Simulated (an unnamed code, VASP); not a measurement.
## One calculation of LiNbO3, two programs

INCAR

```
SYSTEM = LiNbO3
PREC = Accurate ; ENCUT = 520
EDIFF = 1E-6 ; ISMEAR = 0
SIGMA = 0.05 ; LREAL = .FALSE.
LASPH = .TRUE. ; NELM = 100
ALGO = Normal ; ISIF = 2
LWAVE = .FALSE. ; LCHARG = .TRUE.
GGA = PE ; LELF = .TRUE.
LVHAR = .TRUE. ; NBANDS = 45
```

File KPOINTS:

```
Automatic mesh
0
G
  6 6 6
  0 0 0
```

File POSCAR:

```
LiNbO3
1.0
    2.7391116143      1.5814268279      4.1800669308
   -2.7391116143      1.5814268279      4.1800669308
    0.0000000000     -3.1628536556      4.1800669309
Li Nb O
2 2 6
Direct
    0.2500000000      0.2500000000      0.2500000000
    0.7500000000      0.7500000000      0.7500000000
    0.0000000000      0.0000000000      0.0000000000
    0.5000000000      0.5000000000      0.5000000000
    0.1399083177      0.3600916823      0.7500000000
    0.7500000000      0.1399083177      0.3600916823
    0.3600916823      0.7500000000      0.1399083177
    0.8600916823      0.6399083177      0.2500000000
    0.2500000000      0.8600916823      0.6399083177
    0.6399083177      0.2500000000      0.8600916823
```

Input for the unnamed code:

```yaml
crystal:
  lattice:
    - [2.7391116143, 1.5814268279, 4.1800669308]
    - [-2.7391116143, 1.5814268279, 4.1800669308]
    - [0.0, -3.1628536556, 4.1800669309]
  atoms:
    - { symbol: Li, position: [0.25, 0.25, 0.25] }
    - { symbol: Li, position: [0.75, 0.75, 0.75] }
    - { symbol: Nb, position: [0.0, 0.0, 0.0] }
    - { symbol: Nb, position: [0.5, 0.5, 0.5] }
    - { symbol: O, position: [0.1399083177, 0.3600916823, 0.75] }
    - { symbol: O, position: [0.75, 0.1399083177, 0.3600916823] }
    - { symbol: O, position: [0.3600916823, 0.75, 0.1399083177] }
    - { symbol: O, position: [0.8600916823, 0.6399083177, 0.25] }
    - { symbol: O, position: [0.25, 0.8600916823, 0.6399083177] }
    - { symbol: O, position: [0.6399083177, 0.25, 0.8600916823] }
basis:
  ecutwfc: 520.0
kpoints:
  mp_grid: { grid: [6, 6, 6] }
hamiltonian:
  xc: pbe
  pseudopotentials: { kind: paw, paw: { folder: soft_1 } }
scf:
  occupations: { method: gaussian, width: 0.05 }
output:
  forces: true
  stress: true
  eigenvalues: true
```

Alike in both runs: task single point; functional PBE; k mesh 6 × 6 × 6; occupations gaussian, width 0.05 eV; no spin polarisation.

|  | VASP | unnamed code |
| --- | --- | --- |
| version | VASP 6.6.1 | unnamed code |
| potentials or method | VASP PAW PBE potentials, release 64 (Li_sv, Nb_sv, O) | scalar-relativistic, plane waves, PAW |
| plane-wave cutoff (eV) | 520 | 520 |
| valence electrons in the cell | 68 | 68 |

|  | VASP | unnamed code | unnamed code less VASP |
| --- | --- | --- | --- |
| gap on the k mesh at the Fermi level (eV) | 2.08 | 2.09 | +0.014 |
| least direct gap on the mesh (eV) | 2.08 | 2.09 | +0.014 |
| rms of the force components (eV/Å) | 0.012 | 0.019 | +0.0067 |

Atom by atom the forces differ by 0.007 eV/Å (rms over components). With one functional, cell and mesh, what is left measures potentials, basis and numerics.

Noted on VASP's run: the cutoff is under 1.25 times that of the potentials, so the pressure is a little rough.

Cost of the runs:

|  | unnamed code | VASP |
| --- | --- | --- |
| wall time | 14 s | not given |
| run on | 2 threads | 1 core |
| processor | Arm Neoverse N1 | virtual AMD Turin |
| launch command | `dft run input.yaml --threads 2 --pin off --max-ram 4096MiB --backend cpu --events-out ev --progress --plain --runs-dir out` | `mpirun -np 1 vasp_std > vasp.out` |

Each time is that of a single run on a host shared with other jobs, which can slow it. A run may also have computed things that aren't shown. The unnamed code was a development build. These times show the scale of the cost.
